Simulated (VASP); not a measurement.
# InAs (F-43m) in VASP: single point with PBEsol

Aim: the single point of InAs with PBEsol.

All numbers are computed with VASP 6.6.1; they aren't measurements. Logs are shortened: lines on timing, memory, paths and dates and some standing lists are left out, and cuts for length are marked.

### 1 The cell of the first run

The structure is cubic, space group F-43m (No. 216). Conventional cell: a = 6.036 Å, b = 6.036 Å, c = 6.036 Å, α = 90.00°, β = 90.00°, γ = 90.00°. Within 3.4 Å of In (site symmetry -43m) lie 4 As at 2.61 Å. Within 3.4 Å of As (site symmetry -43m) lie 4 In at 2.61 Å.

### 2 Single point, PBEsol, non-collinear spin, zero start, spin-orbit coupling

The input, INCAR:

```
SYSTEM = InAs
ALGO = Normal
EDIFF = 1E-6
ENCUT = 500
GGA = PS
GGA_COMPAT = .FALSE.
ISIF = 2
ISMEAR = 0
LASPH = .TRUE.
LCHARG = .FALSE.
LNONCOLLINEAR = .TRUE.
LORBIT = 11
LORBMOM = .TRUE.
LREAL = .FALSE.
LSORBIT = .TRUE.
LWAVE = .FALSE.
MAGMOM = 0 0 0 0 0 0
NBANDS = 30
NELM = 200
PREC = Accurate
SIGMA = 0.01
```

The input, KPOINTS:

```
k-points
0
G
  6 6 6
  0 0 0
```

The input, POSCAR:

```
InAs
1.0
    0.0000000000      3.0180000000      3.0180000000
    3.0180000000      0.0000000000      3.0180000000
    3.0180000000      3.0180000000      0.0000000000
In As
1 1
Direct
    0.0000000000      0.0000000000      0.0000000000
    0.2500000000      0.2500000000      0.2500000000
```

Potentials or basis: VASP PAW PBE potentials, release 64 (In_d, As).

Run with:

```sh
cat potpaw_PBE.64/In_d/POTCAR potpaw_PBE.64/As/POTCAR > POTCAR
mpirun -np 1 vasp_ncl > vasp.out
```

OUTCAR:

```text
SYSTEM = InAs
   EDIFF = 1E-6
   ENCUT = 500
   GGA = PS
   ISIF = 2
   ISMEAR = 0
   LASPH = .TRUE.
   LNONCOLLINEAR = .TRUE.
   LORBIT = 11
   LREAL = .FALSE.
   LSORBIT = .TRUE.
   NELM = 200
   PREC = Accurate

 ion  position               nearest neighbor table
   1  0.000  0.000  0.000-   2 2.61   2 2.61   2 2.61   2 2.61
   2  0.250  0.250  0.250-   1 2.61   1 2.61   1 2.61   1 2.61

  LATTYP: Found a face centered cubic cell.
 ALAT       =     6.0360000000

  Lattice vectors:

 A1 = (   0.0000000000,   3.0180000000,   3.0180000000)
 A2 = (   3.0180000000,   0.0000000000,   3.0180000000)
 A3 = (   3.0180000000,   3.0180000000,   0.0000000000)

Analysis of symmetry for initial positions (statically):
=====================================================================
 Subroutine PRICEL returns:
 Original cell was already a primitive cell.

 Routine SETGRP: Setting up the symmetry group for a
 face centered cubic supercell.

 Subroutine GETGRP returns: Found 24 space group operations
 (whereof 24 operations were pure point group operations)
 out of a pool of 48 trial point group operations.

The static configuration has the point symmetry T_d .

Analysis of symmetry for dynamics (positions and initial velocities):
=====================================================================
 Subroutine PRICEL returns:
 Original cell was already a primitive cell.

 Routine SETGRP: Setting up the symmetry group for a
 face centered cubic supercell.

 Subroutine GETGRP returns: Found 24 space group operations
 (whereof 24 operations were pure point group operations)
 out of a pool of 48 trial point group operations.

The dynamic configuration has the point symmetry T_d .

Analysis of structural, dynamic, and magnetic symmetry:
=====================================================================
 Subroutine PRICEL returns:
 Original cell was already a primitive cell.

 Routine SETGRP: Setting up the symmetry group for a
 face centered cubic supercell.

 Subroutine GETGRP returns: Found 24 space group operations
 (whereof 24 operations were pure point group operations)
 out of a pool of 48 trial point group operations.

The overall configuration has the point symmetry T_d .

 Subroutine INISYM returns: Found 24 space group operations
 (whereof 24 operations are pure point group operations),
 and found     1 'primitive' translations

----------------------------------------------------------------------------------------

                                     Primitive cell

  volume of cell :      54.9778

  direct lattice vectors                    reciprocal lattice vectors
     0.000000000  3.018000000  3.018000000    -0.165672631  0.165672631  0.165672631
     3.018000000  0.000000000  3.018000000     0.165672631 -0.165672631  0.165672631
     3.018000000  3.018000000  0.000000000     0.165672631  0.165672631 -0.165672631

  length of vectors
     4.268096531  4.268096531  4.268096531     0.286953414  0.286953414  0.286953414

  position of ions in fractional coordinates (direct lattice)
     0.000000000  0.000000000  0.000000000
     0.250000000  0.250000000  0.250000000

  ion indices of the primitive-cell ions
   primitive index   ion index
                 1           1
                 2           2

----------------------------------------------------------------------------------------

 KPOINTS: k-points

Automatic generation of k-mesh.
 Grid dimensions read from file:
 generate k-points for:    6    6    6

 Generating k-lattice:

  Cartesian coordinates                     Fractional coordinates (reciprocal lattice)
    -0.027612105  0.027612105  0.027612105     0.166666667  0.000000000  0.000000000
     0.027612105 -0.027612105  0.027612105     0.000000000  0.166666667  0.000000000
     0.027612105  0.027612105 -0.027612105     0.000000000  0.000000000  0.166666667

  Length of vectors
     0.047825569  0.047825569  0.047825569
[... 91 lines left out ...]

 number of electron      17.9999991 magnetization      -0.0000000      0.0000000      0.0000000

 Free energy of the ion-electron system (eV)
  ---------------------------------------------------
  ext. energy  EPLUGINS =         0.00000000
  ---------------------------------------------------
  free energy    TOTEN  =        -8.51296029 eV

  energy without entropy =       -8.51290805  energy(sigma->0) =       -8.51293417

 E-fermi :   4.5477     XC(G=0):  -9.3048

 val. band max:        4.5476867905   @ k =   0.0000   0.0000   0.0000
 cond. band min:       4.5476869239   @ k =   0.0000   0.0000   0.0000
 fundamental gap:      0.0000001334
 Fermi energy:         4.5476868572

 k-point     1 :       0.0000    0.0000    0.0000
  band No.  band energies     occupation
      1     -10.3710      1.00000
      2     -10.3710      1.00000
      3     -10.3710      1.00000
      4     -10.3710      1.00000
      5      -9.5842      1.00000
      6      -9.5842      1.00000
[... 715 lines left out ...]
     29      15.9653      0.00000
     30      16.1617      0.00000

------------------------ aborting loop because EDIFF is reached ----------------------------------------

  FORCE on cell =-STRESS in cart. coord.  units (eV):
  Direction    XX          YY          ZZ          XY          YZ          ZX
  --------------------------------------------------------------------------------------
  -------------------------------------------------------------------------------------
  Total        0.5661347      0.5661347      0.5661347      0.0000000     -0.0000000      0.0000000
  in kB       16.4984316     16.4984316     16.4984316      0.0000000     -0.0000000      0.0000000
  external PRESSURE =      16.4984316 kB  Pullay stress =       0.0000000 kB

 VOLUME and BASIS-vectors are now :
 -----------------------------------------------------------------------------
  energy-cutoff  :      500.00
  volume of cell :       54.98
      direct lattice vectors                 reciprocal lattice vectors
     0.000000000  3.018000000  3.018000000    -0.165672631  0.165672631  0.165672631
     3.018000000  0.000000000  3.018000000     0.165672631 -0.165672631  0.165672631
     3.018000000  3.018000000  0.000000000     0.165672631  0.165672631 -0.165672631

 POSITION                                       TOTAL-FORCE (eV/Angst)
 -----------------------------------------------------------------------------------
      0.00000      0.00000      0.00000         0.000000      0.000000      0.000000
      1.50900      1.50900      1.50900        -0.000000     -0.000000     -0.000000
 -----------------------------------------------------------------------------------
    total drift:                               -0.000000     -0.000000     -0.000000

  FREE ENERGIE OF THE ION-ELECTRON SYSTEM (eV)
  ---------------------------------------------------
  free  energy   TOTEN  =        -8.5129602944 eV

  energy  without entropy=       -8.5129080546  energy(sigma->0) =       -8.51293417

 orbital moment (x)

 # of ion     p       d       tot
 ----------------------------------------
  1        -0.000  -0.000  -0.000
  2        -0.000   0.000   0.000
 ----------------------------------------
           -0.000   0.000  -0.000

 orbital moment (y)

 # of ion     p       d       tot
 ----------------------------------------
  1        -0.000  -0.000  -0.000
  2         0.000   0.000   0.000
 ----------------------------------------
           -0.000  -0.000  -0.000

 orbital moment (z)

 # of ion     p       d       tot
 ----------------------------------------
  1         0.000   0.000   0.000
  2         0.000   0.000   0.000
 ----------------------------------------
            0.000   0.000   0.000

 Spin-Orbit-Coupling matrix elements

 Ion:    1  E_soc:     -0.0737613
 l=   1
     0.0000000    -0.0058221    -0.0058221
    -0.0058221     0.0000000    -0.0058221
    -0.0058221    -0.0058221     0.0000000
 l=   2
     0.0000000    -0.0013009     0.0000000    -0.0013009    -0.0051706
    -0.0013009     0.0000000    -0.0038779    -0.0013009    -0.0012926
     0.0000000    -0.0038779     0.0000000    -0.0038779     0.0000000
    -0.0013009    -0.0013009    -0.0038779     0.0000000    -0.0012926
    -0.0051706    -0.0012926     0.0000000    -0.0012926     0.0000000
 l=   3
     0.0000000     0.0000000     0.0000000     0.0000000     0.0000000     0.0000000     0.0000000
     0.0000000     0.0000000     0.0000000     0.0000000     0.0000000     0.0000000     0.0000000
     0.0000000     0.0000000     0.0000000     0.0000000     0.0000000     0.0000000     0.0000000
     0.0000000     0.0000000     0.0000000     0.0000000     0.0000000     0.0000000     0.0000000
     0.0000000     0.0000000     0.0000000     0.0000000     0.0000000     0.0000000     0.0000000
     0.0000000     0.0000000     0.0000000     0.0000000     0.0000000     0.0000000     0.0000000
     0.0000000     0.0000000     0.0000000     0.0000000     0.0000000     0.0000000     0.0000000

 Ion:    2  E_soc:     -0.0266017
 l=   1
     0.0000000    -0.0044317    -0.0044317
    -0.0044317     0.0000000    -0.0044317
    -0.0044317    -0.0044317     0.0000000
 l=   2
     0.0000000    -0.0000008     0.0000000    -0.0000008    -0.0000011
    -0.0000008     0.0000000    -0.0000008    -0.0000008    -0.0000003
     0.0000000    -0.0000008     0.0000000    -0.0000008     0.0000000
    -0.0000008    -0.0000008    -0.0000008     0.0000000    -0.0000003
    -0.0000011    -0.0000003     0.0000000    -0.0000003     0.0000000
 l=   3
     0.0000000     0.0000000     0.0000000     0.0000000     0.0000000     0.0000000     0.0000000
     0.0000000     0.0000000     0.0000000     0.0000000     0.0000000     0.0000000     0.0000000
     0.0000000     0.0000000     0.0000000     0.0000000     0.0000000     0.0000000     0.0000000
     0.0000000     0.0000000     0.0000000     0.0000000     0.0000000     0.0000000     0.0000000
     0.0000000     0.0000000     0.0000000     0.0000000     0.0000000     0.0000000     0.0000000
     0.0000000     0.0000000     0.0000000     0.0000000     0.0000000     0.0000000     0.0000000
     0.0000000     0.0000000     0.0000000     0.0000000     0.0000000     0.0000000     0.0000000

 total charge

# of ion       s       p       d       tot
------------------------------------------
    1        0.847   0.745   9.890  11.483
    2        1.222   1.568   0.022   2.812
--------------------------------------------------
tot          2.069   2.314   9.913  14.295

 magnetization (x)

# of ion       s       p       d       tot
------------------------------------------
    1       -0.000  -0.000   0.000  -0.000
    2        0.000   0.000   0.000   0.000
--------------------------------------------------
tot         -0.000   0.000   0.000  -0.000

 magnetization (y)

# of ion       s       p       d       tot
------------------------------------------
    1       -0.000   0.000  -0.000  -0.000
    2        0.000   0.000   0.000   0.000
--------------------------------------------------
tot         -0.000   0.000  -0.000   0.000

 magnetization (z)

# of ion       s       p       d       tot
------------------------------------------
    1        0.000  -0.000   0.000  -0.000
    2        0.000   0.000   0.000   0.000
--------------------------------------------------
tot          0.000   0.000   0.000   0.000
```

It took 100 s on 1 thread of Intel Xeon (Emerald Rapids), shared host; peak memory 0.33 GiB.

Results:

| Quantity | Value |
| --- | --- |
| Free energy | -8.5130 eV |
| Pressure | 1.6 GPa |
| Net moment | 0.00 μB per cell |
| Valence electrons inside the program's atomic spheres | In 11.48; As 2.81 |

Moments on the atoms (μB; x, y, z):
```
In  0.00 0.00 0.00
As  0.00 0.00 0.00
```

Caveat: the PAW data sets were made with another functional, which shifts forces and pressure a little.
